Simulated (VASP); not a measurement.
# Si4CO7 (a cell with a defect) in VASP: settings compared

The runs below take Si4CO7 (a cell with a defect) through single point, with PBEsol, RPBE, PBEsol+D3(BJ), PBE0.

All numbers are computed with VASP 6.6.1; they aren't measurements. Logs are shortened: lines on timing, memory, paths and dates and some standing lists are left out, and cuts for length are marked.

### 1 The cell of the first run

The cell holds a defect, 12 atoms: a = 4.194 Å, b = 4.194 Å, c = 5.357 Å, α = 90.00°, β = 90.00°, γ = 90.00°.

### 2 Single point, PBEsol

Contents of INCAR:

```
SYSTEM = Si4CO7
ALGO     = Normal         ! electronic algorithm
EDIFF    = 1E-6           ! SCF threshold, eV
ENCUT    = 520            ! plane-wave cutoff, eV
GGA      = PS             ! functional
GGA_COMPAT= .FALSE.      
ISIF     = 2              ! what is computed and relaxed
ISMEAR   = -1             ! smearing method
LASPH    = .TRUE.         ! aspherical terms in the spheres
LCHARG   = .FALSE.        ! write CHGCAR
LREAL    = .FALSE.        ! projectors in reciprocal space
LWAVE    = .FALSE.        ! write WAVECAR
NBANDS   = 43             ! bands
NELM     = 120            ! most SCF steps
PREC     = Accurate       ! precision mode
SIGMA    = 0.05           ! smearing width, eV
```

Contents of KPOINTS:

```
Automatic mesh
0
Gamma
  2 2 2
  0.5 0.5 0.5
```

Contents of POSCAR:

```
Si4CO7
1.0
    4.1943470000      0.0000000000      0.0000000000
    0.0000000000      4.1943470000      0.0000000000
    0.0000000000      0.0000000000      5.3570950000
Si O C
4 7 1
Direct
    0.0038990000      0.0011170000      0.0002080000
    0.0021630000      0.0042830000      0.5022750000
    0.4989450000      0.5009390000      0.2520320000
    0.5004940000      0.5040700000      0.7536550000
    0.3045900000      0.3096260000      0.9983080000
    0.6894850000      0.6896180000      0.9999730000
    0.6970090000      0.6898870000      0.4969390000
    0.1946020000      0.8064910000      0.2505160000
    0.1895900000      0.8071410000      0.7554390000
    0.8153340000      0.1965080000      0.2497160000
    0.8134550000      0.1875510000      0.7545180000
    0.3006580000      0.3028530000      0.4977950000
```

Potentials or basis: VASP PAW PBE potentials, release 64 (Si, O, C).

Command:

```sh
$ cat potpaw_PBE.64/Si/POTCAR potpaw_PBE.64/O/POTCAR potpaw_PBE.64/C/POTCAR > POTCAR
$ mpirun -np 1 vasp_std > vasp.out
```

OUTCAR:

```text
SYSTEM = Si4CO7
   EDIFF = 1E-6
   ENCUT = 520
   GGA = PS
   ISIF = 2
   ISMEAR = -1
   LASPH = .TRUE.
   LREAL = .FALSE.
   NELM = 120
   PREC = Accurate

 ion  position               nearest neighbor table
   1  0.004  0.001  0.000-  11 1.73   9 1.73  10 1.76   8 1.76   5 1.81   6 1.86   2 2.67   2 2.69

   2  0.002  0.004  0.502-  11 1.74  10 1.76  12 1.77   9 1.77   8 1.78   7 1.84   1 2.67   1 2.69

   3  0.499  0.501  0.252-   7 1.74   6 1.76  12 1.77   5 1.78   8 1.81  10 1.84   4 2.67   4 2.69

   4  0.500  0.504  0.754-   6 1.72   5 1.75   7 1.78  12 1.81   9 1.82  11 1.87   3 2.67   3 2.69

   5  0.305  0.310  0.998-   4 1.75   3 1.78   1 1.81
   6  0.689  0.690  1.000-   4 1.72   3 1.76   1 1.86
   7  0.697  0.690  0.497-   3 1.74   4 1.78   2 1.84
   8  0.195  0.806  0.251-   1 1.76   2 1.78   3 1.81
   9  0.190  0.807  0.755-   1 1.73   2 1.77   4 1.82
  10  0.815  0.197  0.250-   1 1.76   2 1.76   3 1.84
  11  0.813  0.188  0.755-   1 1.73   2 1.74   4 1.87
  12  0.301  0.303  0.498-   3 1.77   2 1.77   4 1.81

  LATTYP: Found a simple tetragonal cell.
 ALAT       =     4.1943470000
 C/A-ratio  =     1.2772178840

  Lattice vectors:

 A1 = (   4.1943470000,   0.0000000000,   0.0000000000)
 A2 = (   0.0000000000,   4.1943470000,   0.0000000000)
 A3 = (   0.0000000000,   0.0000000000,   5.3570950000)

Analysis of symmetry for initial positions (statically):
=====================================================================
 Subroutine PRICEL returns:
 Original cell was already a primitive cell.

 Routine SETGRP: Setting up the symmetry group for a
 simple tetragonal supercell.

 Subroutine GETGRP returns: Found  1 space group operations
 (whereof  1 operations were pure point group operations)
 out of a pool of 16 trial point group operations.

The static configuration has the point symmetry C_1 .

Analysis of symmetry for dynamics (positions and initial velocities):
=====================================================================
 Subroutine PRICEL returns:
 Original cell was already a primitive cell.

 Routine SETGRP: Setting up the symmetry group for a
 simple tetragonal supercell.

 Subroutine GETGRP returns: Found  1 space group operations
 (whereof  1 operations were pure point group operations)
 out of a pool of 16 trial point group operations.

The dynamic configuration has the point symmetry C_1 .

 Subroutine INISYM returns: Found  1 space group operations
 (whereof  1 operations are pure point group operations),
 and found     1 'primitive' translations

----------------------------------------------------------------------------------------

                                     Primitive cell

  volume of cell :      94.2449

  direct lattice vectors                    reciprocal lattice vectors
     4.194347000  0.000000000  0.000000000     0.238416135  0.000000000  0.000000000
     0.000000000  4.194347000  0.000000000     0.000000000  0.238416135  0.000000000
     0.000000000  0.000000000  5.357095000     0.000000000  0.000000000  0.186668334

  length of vectors
     4.194347000  4.194347000  5.357095000     0.238416135  0.238416135  0.186668334

  position of ions in fractional coordinates (direct lattice)
     0.003899000  0.001117000  0.000208000
     0.002163000  0.004283000  0.502275000
     0.498945000  0.500939000  0.252032000
     0.500494000  0.504070000  0.753655000
     0.304590000  0.309626000  0.998308000
     0.689485000  0.689618000  0.999973000
     0.697009000  0.689887000  0.496939000
     0.194602000  0.806491000  0.250516000
     0.189590000  0.807141000  0.755439000
     0.815334000  0.196508000  0.249716000
     0.813455000  0.187551000  0.754518000
     0.300658000  0.302853000  0.497795000

  ion indices of the primitive-cell ions
   primitive index   ion index
                 1           1
                 2           2
                 3           3
                 4           4
                 5           5
                 6           6
                 7           7
                 8           8
                 9           9
                10          10
                11          11
                12          12

----------------------------------------------------------------------------------------

 KPOINTS: Automatic mesh

Automatic generation of k-mesh.
 Grid dimensions read from file:
 generate k-points for:    2    2    2

 Generating k-lattice:

  Cartesian coordinates                     Fractional coordinates (reciprocal lattice)
     0.119208067  0.000000000  0.000000000     0.500000000  0.000000000  0.000000000
     0.000000000  0.119208067  0.000000000     0.000000000  0.500000000  0.000000000
     0.000000000  0.000000000  0.093334167     0.000000000  0.000000000  0.500000000

  Length of vectors
     0.119208067  0.119208067  0.093334167

  Shift w.r.t. Gamma in fractional coordinates (k-lattice)
     0.500000000  0.500000000  0.500000000

 Subroutine IBZKPT returns following result:
 ===========================================

 Found      4 irreducible k-points:

 Following reciprocal coordinates:
            Coordinates               Weight
  0.250000  0.250000  0.250000      2.000000
 -0.250000  0.250000  0.250000      2.000000
 -0.250000 -0.250000  0.250000      2.000000
  0.250000 -0.250000  0.250000      2.000000
   k-points           NKPTS =      4   k-points in BZ     NKDIM =      4   number of bands    NBANDS=     43
   number of dos      NEDOS =    301   number of ions     NIONS =     12
   total plane-waves  NPLWV =  40960
   dimension x,y,z NGX =    32 NGY =   32 NGZ =   40
   dimension x,y,z NGXF=    64 NGYF=   64 NGZF=   80
   ions per type =               4   7   1
   NGX,Y,Z   is equivalent  to a cutoff of  12.68, 12.68, 12.41 a.u.
   NGXF,Y,Z  is equivalent  to a cutoff of  25.37, 25.37, 24.83 a.u.
 SYSTEM =  Si4CO7
   PREC   = accura    normal or accurate (medium, high low for compatibility)
   ISTART =      0    job   : 0-new  1-cont  2-samecut
   ICHARG =      2    charge: 1-file 2-atom 10-const
   ISPIN  =      1    spin polarized calculation?
   LNONCOLLINEAR =      F non collinear calculations
   LSORBIT =      F    spin-orbit coupling
   LASPH  =      T    aspherical Exc in radial PAW
   ENCUT  =  520.0 eV  38.22 Ry    6.18 a.u.   7.80  7.80  9.96*2*pi/ulx,y,z
   NELM   =    120;   NELMIN=  2; NELMDL= -5     # of ELM steps
   EDIFF  = 0.1E-05   stopping-criterion for ELM
   LREAL  =      F    real-space projection
   EDIFFG = 0.1E-04   stopping-criterion for IOM
   NSW    =      0    number of steps for IOM
   IBRION =     -1    ionic relax: 0-MD 1-quasi-New 2-CG
   NFREE  =      0    steps in history (QN), initial steepest desc. (CG)
   ISIF   =      2    stress and relaxation
   ISYM   =      2    0-nonsym 1-usesym 2-fastsym
   POTIM  = 0.5000    time-step for ionic-motion
   TEBEG  =    0.0;   TEEND  =   0.0 temperature during run
   PSTRESS=    0.0 pullay stress
   NELECT =      62.0000    total number of electrons
   NUPDOWN=      -1.0000    fix difference up-down
   EMIN   =  10.00;   EMAX   =-10.00  energy-range for DOS
   EFERMI =   0.00;   METHOD = LEGACY
   ISMEAR =    -1;   SIGMA  =   0.05  broadening in eV -4-tet -1-fermi 0-gaus
   EFERMI_NEDOS =   21; number of points for ismear=-14 and -15
   IALGO  =     38    algorithm
   IMIX   =      4    mixing-type and parameters
     AMIX     =   0.40;   BMIX     =  1.00
     AMIX_MAG =   1.60;   BMIX_MAG =  1.00
  volume/ion in A,a.u.               =       7.85        53.00
  Fermi-wavevector in a.u.,A,eV,Ry     =   1.423812  2.690615 27.582290  2.027241
  Thomas-Fermi vector in A             =   2.544370
   LORBIT       =      0    0 simple, 1 ext, 2 COOP (PROOUT), +10 PAW based schemes
   GGA     = PS    functional components
   LHFCALC =     F    Hartree Fock is set to
   AEXX    =    0.0000 exact exchange contribution
   IVDW    =     0    specifies the selected vdW correction
   LEPSILON=     F    determine dielectric tensor
   LRPA    =     F    only Hartree local field effects (RPA)
 non-spin polarized calculation
  energy-cutoff  :      520.00
  volume of cell :       94.24
 maximum number of plane-waves:      2535
   NGX = 15   NGY = 15   NGZ = 19

 number of electron      61.9999991 magnetization

 Free energy of the ion-electron system (eV)
  ---------------------------------------------------
  ext. energy  EPLUGINS =         0.00000000
  ---------------------------------------------------
  free energy    TOTEN  =       -93.63445258 eV

  energy without entropy =      -93.63444148  energy(sigma->0) =      -93.63444703

 E-fermi :   8.4818     XC(G=0): -12.4629

 val. band max:        7.9049773826   @ k =   0.2500  -0.2500   0.2500
 cond. band min:       9.0618931412   @ k =   0.2500  -0.2500   0.2500
 fundamental gap:      1.1569157586
 Fermi energy:         8.4818364233

 k-point     1 :       0.2500    0.2500    0.2500
  band No.  band energies     occupation
      1     -13.4793      2.00000
      2     -12.2459      2.00000
      3     -11.6468      2.00000
      4     -10.9367      2.00000
      5     -10.8631      2.00000
      6     -10.3176      2.00000
[... 35 lines left out ...]
     42      20.1210      0.00000
     43      20.4917      0.00000

 k-point     2 :      -0.2500    0.2500    0.2500
  band No.  band energies     occupation
      1     -13.4229      2.00000
      2     -12.1664      2.00000
      3     -11.9079      2.00000
      4     -11.1931      2.00000
      5     -10.4732      2.00000
      6     -10.2183      2.00000
[... 35 lines left out ...]
     42      20.1053      0.00000
     43      20.2902      0.00000

 k-point     3 :      -0.2500   -0.2500    0.2500
  band No.  band energies     occupation
      1     -13.4826      2.00000
      2     -12.2176      2.00000
      3     -11.6829      2.00000
      4     -10.9376      2.00000
      5     -10.8548      2.00000
      6     -10.3180      2.00000
[... 35 lines left out ...]
     42      20.1801      0.00000
     43      20.5756      0.00000

 k-point     4 :       0.2500   -0.2500    0.2500
  band No.  band energies     occupation
      1     -13.4227      2.00000
      2     -12.1757      2.00000
      3     -11.8971      2.00000
      4     -11.1904      2.00000
      5     -10.4768      2.00000
      6     -10.2276      2.00000
[... 35 lines left out ...]
     42      20.1112      0.00000
     43      20.2619      0.00000

------------------------ aborting loop because EDIFF is reached ----------------------------------------

  FORCE on cell =-STRESS in cart. coord.  units (eV):
  Direction    XX          YY          ZZ          XY          YZ          ZX
  --------------------------------------------------------------------------------------
  -------------------------------------------------------------------------------------
  Total        9.8928032      9.7164358     11.7678368      2.3936466     -0.3374297     -0.5412574
  in kB      168.1790479    165.1807779    200.0548838     40.6923301     -5.7363529     -9.2014523
  external PRESSURE =     177.8049032 kB  Pullay stress =       0.0000000 kB

 VOLUME and BASIS-vectors are now :
 -----------------------------------------------------------------------------
  energy-cutoff  :      520.00
  volume of cell :       94.24
      direct lattice vectors                 reciprocal lattice vectors
     4.194347000  0.000000000  0.000000000     0.238416135  0.000000000  0.000000000
     0.000000000  4.194347000  0.000000000     0.000000000  0.238416135  0.000000000
     0.000000000  0.000000000  5.357095000     0.000000000  0.000000000  0.186668334

 POSITION                                       TOTAL-FORCE (eV/Angst)
 -----------------------------------------------------------------------------------
      0.01635      0.00469      0.00111         0.065282      0.073227      0.487030
      0.00907      0.01796      2.69073        -1.205684     -1.702693     -0.171904
      2.09275      2.10111      1.35016         0.691241      0.455471     -2.145846
      2.09925      2.11424      4.03740         0.173234     -0.065192      0.594648
      1.27756      1.29868      5.34803        -0.046200     -0.509942      0.356148
      2.89194      2.89250      5.35695         0.861710      0.848725      0.292960
      2.92350      2.89363      2.66215         1.352257      1.690947      0.625552
      0.81623      3.38270      1.34204         0.142437     -0.487647      0.071760
      0.79521      3.38543      4.04696         0.738093     -0.890252     -0.570456
      3.41979      0.82422      1.33775        -1.157532      0.101065      0.023265
      3.41191      0.78665      4.04202        -1.539102      0.919753     -0.370623
      1.26106      1.27027      2.66674        -0.075737     -0.433462      0.807465
 -----------------------------------------------------------------------------------
    total drift:                                0.000100      0.000104     -0.000272

  FREE ENERGIE OF THE ION-ELECTRON SYSTEM (eV)
  ---------------------------------------------------
  free  energy   TOTEN  =       -93.6344525773 eV

  energy  without entropy=      -93.6344414777  energy(sigma->0) =      -93.63444703
```

Wall time 35 s (1 thread of Intel Xeon 8259CL, shared host); peak memory 0.19 GiB.

What came out:

```yaml
Free_energy: -93.6345 eV
Pressure: 17.8 GPa
Largest_force: 2.300 eV/Å
Band_gap_on_the_k_mesh: 1.16 eV
```

Forces in eV/Å, atoms in the order of the input:
```
Si   0.065  0.073  0.487
Si  -1.206 -1.703 -0.172
Si   0.691  0.455 -2.146
Si   0.173 -0.065  0.595
O   -0.046 -0.510  0.356
O    0.862  0.849  0.293
O    1.352  1.691  0.626
O    0.142 -0.488  0.072
O    0.738 -0.890 -0.570
O   -1.158  0.101  0.023
O   -1.539  0.920 -0.371
C   -0.076 -0.433  0.807
```

Caveat: the k points lie up to 0.75 Å⁻¹ apart; the PAW data sets were made with another functional, which shifts forces and pressure a little.

### 3 Single point, RPBE

Contents of INCAR:

```
SYSTEM = Si4CO7
  PREC = Accurate
  ENCUT = 520
  EDIFF = 1E-6
  ISMEAR = 1
  SIGMA = 0.05
  LREAL = .False.
  LASPH = .True.
  NELM = 120
  ALGO = Normal
  ISIF = 2
  LWAVE = .False.
  LCHARG = .False.
  GGA = RP
  NBANDS = 43
  GGA_COMPAT = .False.
```

KPOINTS is that of step 2.

POSCAR is that of step 2.

Potentials or basis: VASP PAW PBE potentials, release 64 (Si, O, C).

Command:

```sh
$ cat potpaw_PBE.64/Si/POTCAR potpaw_PBE.64/O/POTCAR potpaw_PBE.64/C/POTCAR > POTCAR
$ mpirun -np 1 vasp_std > vasp.out
```

Wall time 25 s (1 thread of Intel Xeon 8259CL, shared host); peak memory 0.19 GiB.

Results (log left out):

- Free energy: -83.2701 eV
- Pressure: 28.7 GPa
- Largest force: 2.298 eV/Å
- Band gap on the k mesh: 1.25 eV

Forces in eV/Å, atoms in the order of the input:
```
Si   0.071  0.082  0.491
Si  -1.174 -1.669 -0.175
Si   0.672  0.435 -2.154
Si   0.149 -0.087  0.593
O   -0.064 -0.551  0.363
O    0.901  0.890  0.292
O    1.356  1.705  0.641
O    0.180 -0.527  0.092
O    0.795 -0.936 -0.606
O   -1.214  0.131  0.043
O   -1.609  0.968 -0.403
C   -0.063 -0.440  0.824
```

Stress tensor (GPa, compression positive):
```
27.87  3.84 -0.95
 3.84 27.56 -0.55
-0.95 -0.55 30.57
```

Levels at points of the mesh, in eV from the valence-band top:
| k point | band 27 | band 28 | band 29 | band 30 | band 31 | band 32 | band 33 | band 34 | band 35 | band 36 |
| --- | --- | --- | --- | --- | --- | --- | --- | --- | --- | --- |
| (0.25, 0.25, 0.25) | -1.67 | -1.20 | -0.80 | -0.75 | -0.50 | 1.51 | 8.11 | 8.67 | 8.88 | 9.49 |

Caveat: the k points lie up to 0.75 Å⁻¹ apart; the PAW data sets were made with another functional, which shifts forces and pressure a little.

[end of part 1 of 2]
